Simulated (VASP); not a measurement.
Input of a VASP 6.6.1 run:

File INCAR:

```
SYSTEM = KTaO3
PREC = Accurate ; ENCUT = 520
EDIFF = 1E-8 ; ISMEAR = -1
SIGMA = 0.01 ; LREAL = .False.
LASPH = .True. ; NELM = 120
ALGO = Normal ; ISIF = 2
LWAVE = .False. ; LCHARG = .False.
LEFG = .True. ; NBANDS = 27
GGA_COMPAT = .False.
```

File KPOINTS:

```
Automatic mesh
0
Gamma
  5 5 5
  0 0 0
```

The input POSCAR:

```
KTaO3
1.0
    3.9883000000      0.0398830000      0.0398830000
    0.0398830000      3.9883000000      0.0398830000
    0.0398830000      0.0398830000      3.9883000000
K Ta O
1 1 3
Direct
    0.5000000000      0.5000000000      0.5000000000
    0.0000000000      0.0000000000      0.0000000000
    0.5000000000      0.0000000000      0.0000000000
    0.0000000000      0.5000000000      0.0000000000
    0.0000000000      0.0000000000      0.5000000000
```

Potentials or basis: VASP PAW LDA potentials, release 64 (K_sv, Ta_pv, O).

Launch:

```console
$ cat potpaw_LDA.64/K_sv/POTCAR potpaw_LDA.64/Ta_pv/POTCAR potpaw_LDA.64/O/POTCAR > POTCAR
$ mpirun -np 1 vasp_std > vasp.out
```

Question: Estimate the pressure.

Answer: -4.4 GPa.

Question: What does it give for the band gap on the k mesh?

Answer: 2.09 eV (least direct gap 2.55 eV).

Stress tensor (GPa, compression positive):
```
-4.39 -1.97 -1.97
-1.97 -4.39 -1.97
-1.97 -1.97 -4.39
```

Caveat: the cell differs from its parent crystal (equal xy, yz and zx shear strains of +2 %); the cell stands under tension; without QUAD_EFG the Cq values of the log hold for a quadrupole moment of 1 mb, not for the nuclei; spin-orbit coupling is left out, which moves the levels of the heavy elements. A k mesh can miss the band edges.

Timing: the VASP run behind this (5 atoms in its input) needed 34 s of wall time on one MPI rank of Intel Xeon (Emerald Rapids). The host was shared with other jobs.
